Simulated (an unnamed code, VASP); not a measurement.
CsCl in VASP and in the unnamed code

```
CELL_PARAMETERS angstrom
0.00000 3.65040 3.36960
3.65040 0.00000 3.36960
3.65040 3.65040 0.00000
ATOMIC_POSITIONS crystal
Cs 0.00000 0.00000 0.00000
Cl 0.50000 0.50000 0.50000
```

Change from the starting cell: strain +0.040 along x and y, -0.040 along z, atoms carried along.

Alike in both runs: task single point; functional PBEsol; k mesh 6 × 6 × 6; occupations gaussian, width 0.05 eV; no spin polarisation.

|  | VASP | unnamed code |
| --- | --- | --- |
| version | VASP 6.6.1 | unnamed code |
| potentials or method | VASP PAW PBE potentials, release 64 (Cs_sv, Cl), cutoff 500 eV | scalar-relativistic, plane waves, PAW |
| valence electrons in the cell | 16 | 16 |

|  | VASP | unnamed code | unnamed code less VASP |
| --- | --- | --- | --- |
| gap on the k mesh at the Fermi level (eV) | 4.53 | 4.54 | +0.012 |
| least direct gap on the mesh (eV) | 4.55 | 4.56 | +0.014 |
| pressure (GPa) | -0.8 | -0.8 | -0.01 |
| traceless stress, the component that is largest in VASP (GPa) | 1.11 | 1.07 | -0.039 |

VASP's potentials were made for PBE, not for PBEsol.

Neither program's run includes spin-orbit coupling.
